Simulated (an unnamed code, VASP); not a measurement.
# CoBi: VASP beside the unnamed code

```xyz
2
Lattice="-0.0540 2.6733 2.6733 2.6733 -0.0540 2.6733 2.6733 2.6733 -0.0540" Properties=species:S:1:pos:R:3 pbc="T T T"
Co    0.0000    0.0000    0.0000
Bi    2.6463    2.6463    2.6463
```

Change from the starting cell: equal xy, yz and zx shear strains of -2 %, crystal datasets.

Alike in both runs: task electric field gradients; functional PBE; k mesh 13 × 13 × 13; occupations fermi-dirac, width 0.05 eV; collinear spin.

```csv
,VASP,unnamed code
version,VASP 6.6.1,unnamed code
potentials or method,"VASP PAW PBE potentials, release 64 (Co, Bi_d), cutoff 520 eV","all-electron PAW with datasets made for the crystal, scalar-relativistic"
```

```tsv
	VASP	unnamed code	unnamed code less VASP
pressure (GPa)	0.0	0.1	+0.09
traceless stress, the component that is largest in VASP (GPa)	0.20	0.20	+0.002
net moment per atom (μB)	0.27	0.28	+0.007
size of the moment on the site where the two differ most (μB)	0.59	0.61	+0.020
size of Vzz on the site where it differs most (V/Å²)	33.8	35.4	+1.60
```

Site moments also hang on the region over which each program counts them. The unnamed code ran all-electron here, and VASP with PAW potentials. The unnamed code's warnings: printed levels off.

Spin-orbit coupling is off throughout.
